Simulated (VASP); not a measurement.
# TiCl2F (P4/mmm) in VASP: single point with PBE

Aim: the single point of TiCl2F with PBE.

Program: VASP 6.6.1. These are calculated values, not measurements. Logs are shortened: lines on timing, memory, paths and dates and some standing lists are left out, and cuts for length are marked.

### 1 The cell of the first run

It takes space group P4/mmm (No. 123, tetragonal). Conventional cell: a = 3.666 Å, b = 3.666 Å, c = 7.234 Å, α = 90.00°, β = 90.00°, γ = 90.00°. Ti (site symmetry 4/mmm) has 2 Cl at 2.63 Å within 3.5 Å. Within 2.8 Å of Cl (site symmetry 4mm) lie 1 Cl at 1.97 Å and 1 Ti at 2.63 Å and 4 F at 2.77 Å. F (site symmetry 4/mmm) has 8 Cl at 2.77 Å and 4 F at 3.67 Å within 3.7 Å.

The cell was generated, and may not be a known phase.

### 2 Single point, PBE, collinear spin

File INCAR:

```
SYSTEM = TiCl2F
ALGO = All
EDIFF = 1E-6
ENCUT = 800
GGA = PE
GGA_COMPAT = .FALSE.
ISEARCH = 1
ISIF = 2
ISMEAR = 0
ISPIN = 2
KPAR = 4
LASPH = .TRUE.
LCHARG = .FALSE.
LMAXMIX = 4
LORBIT = 11
LREAL = .FALSE.
LWAVE = .FALSE.
MAGMOM = 1 0 0 0
NBANDS = 28
NELM = 300
PREC = Accurate
SIGMA = 0.1
```

File KPOINTS:

```
k-points
0
G
  6 6 4
  0 0 0
```

File POSCAR:

```
TiCl2F
1.0
    3.6662432500      0.0000000000      0.0000000000
    0.0000000000      3.6662432500      0.0000000000
    0.0000000000      0.0000000000      7.2341976700
Ti Cl F
1 2 1
Direct
    0.0000000000      0.0000000000      0.0000000000
    0.0000000000      0.0000000000      0.6362111000
    0.0000000000      0.0000000000      0.3637889000
    0.5000000000      0.5000000000      0.5000000000
```

Potentials or basis: VASP PAW PBE potentials, release 64 (Ti_sv, Cl, F).

On the command line:

```console
> cat potpaw_PBE.64/Ti_sv/POTCAR potpaw_PBE.64/Cl/POTCAR potpaw_PBE.64/F/POTCAR > POTCAR
> mpirun -np 4 vasp_std > vasp.out
```

OUTCAR:

```text
SYSTEM = TiCl2F
   EDIFF = 1E-6
   ENCUT = 800
   GGA = PE
   ISIF = 2
   ISMEAR = 0
   ISPIN = 2
   LASPH = .TRUE.
   LORBIT = 11
   LREAL = .FALSE.
   NELM = 300
   PREC = Accurate

 ion  position               nearest neighbor table
   1  0.000  0.000  0.000-   2 2.63   3 2.63
   2  0.000  0.000  0.636-   3 1.97   1 2.63
   3  0.000  0.000  0.364-   2 1.97   1 2.63
   4  0.500  0.500  0.500-

  LATTYP: Found a simple tetragonal cell.
 ALAT       =     3.6662432500
 C/A-ratio  =     1.9731908596

  Lattice vectors:

 A1 = (   3.6662432500,   0.0000000000,   0.0000000000)
 A2 = (   0.0000000000,   3.6662432500,   0.0000000000)
 A3 = (   0.0000000000,   0.0000000000,   7.2341976700)

Analysis of symmetry for initial positions (statically):
=====================================================================
 Subroutine PRICEL returns:
 Original cell was already a primitive cell.

 Routine SETGRP: Setting up the symmetry group for a
 simple tetragonal supercell.

 Subroutine GETGRP returns: Found 16 space group operations
 (whereof 16 operations were pure point group operations)
 out of a pool of 16 trial point group operations.

The static configuration has the point symmetry D_4h.

Analysis of symmetry for dynamics (positions and initial velocities):
=====================================================================
 Subroutine PRICEL returns:
 Original cell was already a primitive cell.

 Routine SETGRP: Setting up the symmetry group for a
 simple tetragonal supercell.

 Subroutine GETGRP returns: Found 16 space group operations
 (whereof 16 operations were pure point group operations)
 out of a pool of 16 trial point group operations.

The dynamic configuration has the point symmetry D_4h.

Analysis of structural, dynamic, and magnetic symmetry:
=====================================================================
 Subroutine PRICEL returns:
 Original cell was already a primitive cell.

 Routine SETGRP: Setting up the symmetry group for a
 simple tetragonal supercell.

 Subroutine GETGRP returns: Found 16 space group operations
 (whereof 16 operations were pure point group operations)
 out of a pool of 16 trial point group operations.

The overall configuration has the point symmetry D_4h.

 Subroutine INISYM returns: Found 16 space group operations
 (whereof 16 operations are pure point group operations),
 and found     1 'primitive' translations

----------------------------------------------------------------------------------------

                                     Primitive cell

  volume of cell :      97.2373

  direct lattice vectors                    reciprocal lattice vectors
     3.666243250  0.000000000  0.000000000     0.272758770  0.000000000  0.000000000
     0.000000000  3.666243250  0.000000000     0.000000000  0.272758770  0.000000000
     0.000000000  0.000000000  7.234197670     0.000000000  0.000000000  0.138232330

  length of vectors
     3.666243250  3.666243250  7.234197670     0.272758770  0.272758770  0.138232330

  position of ions in fractional coordinates (direct lattice)
     0.000000000  0.000000000  0.000000000
     0.000000000  0.000000000  0.636211100
     0.000000000  0.000000000  0.363788900
     0.500000000  0.500000000  0.500000000

  ion indices of the primitive-cell ions
   primitive index   ion index
                 1           1
                 2           2
                 3           3
                 4           4

----------------------------------------------------------------------------------------

 KPOINTS: k-points

Automatic generation of k-mesh.
 Grid dimensions read from file:
 generate k-points for:    6    6    4

 Generating k-lattice:

  Cartesian coordinates                     Fractional coordinates (reciprocal lattice)
     0.045459795  0.000000000  0.000000000     0.166666667  0.000000000  0.000000000
     0.000000000  0.045459795  0.000000000     0.000000000  0.166666667  0.000000000
     0.000000000  0.000000000  0.034558083     0.000000000  0.000000000  0.250000000

  Length of vectors
     0.045459795  0.045459795  0.034558083

  Shift w.r.t. Gamma in fractional coordinates (k-lattice)
     0.000000000  0.000000000  0.000000000

 Subroutine IBZKPT returns following result:
 ===========================================

 Found     30 irreducible k-points:

 Following reciprocal coordinates:
            Coordinates               Weight
  0.000000  0.000000  0.000000      1.000000
  0.166667  0.000000  0.000000      4.000000
  0.333333  0.000000  0.000000      4.000000
  0.500000  0.000000  0.000000      2.000000
  0.166667  0.166667  0.000000      4.000000
  0.333333  0.166667  0.000000      8.000000
[... 16 lines left out ...]
  0.333333  0.000000  0.500000      4.000000
  0.500000  0.000000  0.500000      2.000000
 [... further k-points ...]
   k-points           NKPTS =     30   k-points in BZ     NKDIM =     30   number of bands    NBANDS=     28
   number of dos      NEDOS =    301   number of ions     NIONS =      4
   total plane-waves  NPLWV =  90720
   dimension x,y,z NGX =    36 NGY =   36 NGZ =   70
   dimension x,y,z NGXF=    72 NGYF=   72 NGZF=  140
   ions per type =               1   2   1
   NGX,Y,Z   is equivalent  to a cutoff of  16.32, 16.32, 16.09 a.u.
   NGXF,Y,Z  is equivalent  to a cutoff of  32.65, 32.65, 32.17 a.u.
 SYSTEM =  TiCl2F
   PREC   = accura    normal or accurate (medium, high low for compatibility)
   ISTART =      0    job   : 0-new  1-cont  2-samecut
   ICHARG =      2    charge: 1-file 2-atom 10-const
   ISPIN  =      2    spin polarized calculation?
   LNONCOLLINEAR =      F non collinear calculations
   LSORBIT =      F    spin-orbit coupling
   LASPH  =      T    aspherical Exc in radial PAW
   ENCUT  =  800.0 eV  58.80 Ry    7.67 a.u.   8.46  8.46 16.68*2*pi/ulx,y,z
   NELM   =    300;   NELMIN=  2; NELMDL= -5     # of ELM steps
   EDIFF  = 0.1E-05   stopping-criterion for ELM
   LREAL  =      F    real-space projection
   EDIFFG = 0.1E-04   stopping-criterion for IOM
   NSW    =      0    number of steps for IOM
   IBRION =     -1    ionic relax: 0-MD 1-quasi-New 2-CG
   NFREE  =      0    steps in history (QN), initial steepest desc. (CG)
   ISIF   =      2    stress and relaxation
   ISYM   =      2    0-nonsym 1-usesym 2-fastsym
   POTIM  = 0.5000    time-step for ionic-motion
   TEBEG  =    0.0;   TEEND  =   0.0 temperature during run
   PSTRESS=    0.0 pullay stress
   NELECT =      33.0000    total number of electrons
   NUPDOWN=      -1.0000    fix difference up-down
   EMIN   =  10.00;   EMAX   =-10.00  energy-range for DOS
   EFERMI =   0.00;   METHOD = LEGACY
   ISMEAR =     0;   SIGMA  =   0.10  broadening in eV -4-tet -1-fermi 0-gaus
   EFERMI_NEDOS =   21; number of points for ismear=-14 and -15
   IALGO  =     58    algorithm
   IMIX   =      4    mixing-type and parameters
     AMIX     =   0.40;   BMIX     =  1.00
     AMIX_MAG =   1.60;   BMIX_MAG =  1.00
  volume/ion in A,a.u.               =      24.31       164.05
  Fermi-wavevector in a.u.,A,eV,Ry     =   1.141919  2.157913 17.741701  1.303978
  Thomas-Fermi vector in A             =   2.278618
   LORBIT       =     11    0 simple, 1 ext, 2 COOP (PROOUT), +10 PAW based schemes
   GGA     = PE    functional components
   LHFCALC =     F    Hartree Fock is set to
   AEXX    =    0.0000 exact exchange contribution
   IVDW    =     0    specifies the selected vdW correction
   LEPSILON=     F    determine dielectric tensor
   LRPA    =     F    only Hartree local field effects (RPA)
 spin polarized calculation
 Gauss-broadening in eV      SIGMA  =   0.10
  energy-cutoff  :      800.00
  volume of cell :       97.24
 maximum number of plane-waves:      5045
 NGX is ok and might be reduce to    36

 number of electron      33.0000000 magnetization       1.8354588

 Free energy of the ion-electron system (eV)
  ---------------------------------------------------
  ext. energy  EPLUGINS =         0.00000000
  ---------------------------------------------------
  free energy    TOTEN  =       -11.05442956 eV

  energy without entropy =      -11.03539751  energy(sigma->0) =      -11.04491353

 E-fermi :   1.4498     XC(G=0):  -8.3577

 val. band max:        1.4384752343   @ k =   0.3333   0.1667   0.2500
 cond. band min:       1.4540904505   @ k =   0.1667   0.1667   0.0000
 fundamental gap:      0.0156152162
 Fermi energy:         1.4497722362

 spin component 1

 k-point     1 :       0.0000    0.0000    0.0000
  band No.  band energies     occupation
      1     -56.8304      1.00000
      2     -33.0966      1.00000
      3     -33.0966      1.00000
      4     -33.0507      1.00000
      5     -18.0723      1.00000
      6     -16.0659      1.00000
[... 20 lines left out ...]
     27       9.7708      0.00000
[... 691 lines left out ...]
      6     -16.2911      1.00000
[... 20 lines left out ...]
     27      12.7831      0.00000
     28      13.4619      0.00000

 [... further k-points ...]

 spin component 2

 k-point     1 :       0.0000    0.0000    0.0000
  band No.  band energies     occupation
      1     -55.2700      1.00000
      2     -31.6968      1.00000
      3     -31.4340      1.00000
      4     -31.4340      1.00000
      5     -18.5442      1.00000
      6     -16.1490      1.00000
[... 20 lines left out ...]
     27      10.2909      0.00000
[... 691 lines left out ...]
      6     -16.3038      1.00000
[... 20 lines left out ...]
     27      12.8203      0.00000
     28      13.6561      0.00000

 [... further k-points ...]

------------------------ aborting loop because EDIFF is reached ----------------------------------------

  FORCE on cell =-STRESS in cart. coord.  units (eV):
  Direction    XX          YY          ZZ          XY          YZ          ZX
  --------------------------------------------------------------------------------------
  -------------------------------------------------------------------------------------
  Total        0.2734081      0.2734081     -1.2275330      0.0000000      0.0000000      0.0000000
  in kB        4.5049411      4.5049411    -20.2260391      0.0000000      0.0000000      0.0000000
  external PRESSURE =      -3.7387190 kB  Pullay stress =       0.0000000 kB

 VOLUME and BASIS-vectors are now :
 -----------------------------------------------------------------------------
  energy-cutoff  :      800.00
  volume of cell :       97.24
      direct lattice vectors                 reciprocal lattice vectors
     3.666243250  0.000000000  0.000000000     0.272758770  0.000000000  0.000000000
     0.000000000  3.666243250  0.000000000     0.000000000  0.272758770  0.000000000
     0.000000000  0.000000000  7.234197670     0.000000000  0.000000000  0.138232330

 POSITION                                       TOTAL-FORCE (eV/Angst)
 -----------------------------------------------------------------------------------
      0.00000      0.00000      0.00000        -0.000000     -0.000000      0.000000
      0.00000      0.00000      4.60248        -0.000000      0.000000      5.361664
      0.00000      0.00000      2.63172         0.000000      0.000000     -5.361664
      1.83312      1.83312      3.61710        -0.000000     -0.000000      0.000000
 -----------------------------------------------------------------------------------
    total drift:                                0.000000      0.000000      0.000000

  FREE ENERGIE OF THE ION-ELECTRON SYSTEM (eV)
  ---------------------------------------------------
  free  energy   TOTEN  =       -11.0544295605 eV

  energy  without entropy=      -11.0353947192  energy(sigma->0) =      -11.04491214

 total charge

# of ion       s       p       d       tot
------------------------------------------
    1        2.161   5.977   1.857   9.994
    2        1.629   3.361   0.000   4.990
    3        1.629   3.361   0.000   4.990
    4        1.742   4.236   0.000   5.978
--------------------------------------------------
tot          7.161  16.935   1.857  25.953

 magnetization (x)

# of ion       s       p       d       tot
------------------------------------------
    1        0.031   0.024   1.544   1.599
    2        0.006  -0.055   0.000  -0.049
    3        0.006  -0.055   0.000  -0.049
    4       -0.002  -0.284   0.000  -0.285
--------------------------------------------------
tot          0.042  -0.369   1.544   1.216
```

Wall time 3 min (4 MPI ranks of Intel Xeon 6975P-C (Granite Rapids), shared host); peak memory 0.75 GiB.

Results:

```
Free energy                                           : -11.0544 eV
Pressure                                              : -0.4 GPa
Largest force                                         : 5.362 eV/Å
Net moment                                            : 1.84 μB per cell
Site moments                                          : Ti +1.60; Cl -0.05; F -0.28 μB
Valence electrons inside the program's atomic spheres : Ti 9.99; Cl 4.99; F 5.98
```

Forces in eV/Å, atoms in the order of the input:
```
Ti   0.000  0.000  0.000
Cl   0.000  0.000  5.362
Cl   0.000  0.000 -5.362
F    0.000  0.000  0.000
```

Caveat: semilocal functionals often make such compounds metallic where correlation or magnetic order opens a gap, which also shifts bond lengths; forces of over 1 eV/Å act on the atoms, so gaps and moduli don't describe the material at rest.
